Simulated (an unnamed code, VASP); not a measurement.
**Two plane-wave programs on Al7InN8**

```
In Al N
1.0
     3.16062   -0.00785    5.08915
     3.16062    0.00785   -5.08915
    -3.16062    5.48587   -0.00848
In Al N
1 7 8
Direct
  0.17114 0.16668 0.33782
  0.16929 0.16978 0.83372
  0.66432 0.66633 0.33065
  0.66393 0.66442 0.83372
  0.08233 0.57974 0.16250
  0.58276 0.08018 0.16250
  0.07969 0.59035 0.67004
  0.59047 0.07982 0.67030
  0.37744 0.95824 0.33569
  0.85669 0.47530 0.33199
  0.35740 0.98087 0.83230
  0.85143 0.47490 0.83230
  0.27953 0.40671 0.15225
  0.27745 0.41618 0.69363
  0.74554 0.87272 0.15225
  0.77858 0.88975 0.66833
```

Alike in both runs: functional PBEsol; k mesh 4 × 4 × 4; occupations gaussian, width 0.1 eV; no spin polarisation.

The unnamed code relaxed the structure, and its values are those at the end. VASP's run is a single point on that final structure, the one shown.

```csv
,VASP,unnamed code
version,VASP 6.6.1,unnamed code
potentials or method,"VASP PAW PBE potentials, release 64 (In_d, Al, N)","scalar-relativistic, plane waves, PAW"
plane-wave cutoff (eV),600,420
valence electrons in the cell,74,74
```

VASP gave:

```
gap on the k mesh at the Fermi level (eV) : 3.15
least direct gap on the mesh (eV)         : 3.15
pressure (GPa)                            : -0.1
rms of the force components (eV/Å)        : 0.007
```

**Question.** Which values does the unnamed code return?

**Answer.** gap on the k mesh at the Fermi level (eV): 3.14; least direct gap on the mesh (eV): 3.14; pressure (GPa): 0.0; rms of the force components (eV/Å): 0.007.

VASP's potentials were made for PBE, not for PBEsol, and the unnamed code warns of the same on its side.

Time and hardware:

- unnamed code: 7 s of wall time on 8 threads of an Intel Xeon 6975P-C (Granite Rapids), started by `dft run input.yaml --threads 8 --pin off --max-ram 24576MiB --backend cpu --events-out ev --progress --plain --runs-dir out`.

Each run was timed once on a shared host, so it is rough. The unnamed code's time covers its whole relaxation, of 5 steps. The unnamed code was a development build. These times show the scale of the cost.
